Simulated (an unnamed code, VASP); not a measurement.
Na2HgH4 in VASP and in the unnamed code

```xyz
7
Lattice="0.0000 3.5849 3.5849 3.5849 0.0000 3.5849 3.5849 3.5849 0.0000" Properties=species:S:1:pos:R:3 pbc="T T T"
Na    5.3773    5.3773    5.3773
Na    3.5849    3.5849    3.5849
Hg    1.7924    1.7924    1.7924
H     6.6402    6.6402    6.6402
H     4.1145    4.1145    6.6402
H     4.1145    6.6402    4.1145
H     6.6402    4.1145    4.1145
```

Alike in both runs: functional PBE; k mesh 4 × 4 × 4; occupations gaussian, width 0.1 eV; no spin polarisation.

The unnamed code relaxed the structure, and its values are those at the end. VASP's run is a single point on that final structure, the one shown.

|  | VASP | unnamed code |
| --- | --- | --- |
| version | VASP 6.6.1 | unnamed code |
| potentials or method | VASP PAW PBE potentials, release 64 (Na_pv, Hg, H) | scalar-relativistic, plane waves, PAW |
| plane-wave cutoff (eV) | 520 | 420 |
| valence electrons in the cell | 30 | 42 |

```csv
,VASP,unnamed code,unnamed code less VASP
gap on the k mesh at the Fermi level (eV),none,none,-
pressure (GPa),-0.1,-0.1,+0.04
```

A gap of «none» marks a metal or a gap that the smearing closes. The functional is the same, so the differences come from potentials, cutoffs and numerics. VASP's potentials hold 30 valence electrons a cell and the unnamed code's 42, so a difference there can come from the potentials and not from the codes.

The k mesh is coarse, so the values compare programs but aren't converged. Spin-orbit coupling is off throughout.

How long it took:

|  | VASP | unnamed code |
| --- | --- | --- |
| wall time | not given | 13 s |
| run on | 1 core | 1 thread |
| processor | Intel Xeon Platinum 8488C (Sapphire Rapids) | Arm Neoverse V1 |
| launch command | `mpirun -np 1 vasp_std > vasp.out` | `dft run input.yaml --threads 1 --pin off --max-ram 2048MiB --backend cpu --events-out ev --progress --plain --runs-dir out` |

Each time is that of a single run on a shared host, so it is rough. The unnamed code's time covers its whole relaxation, of 5 steps. The unnamed code was a development build.
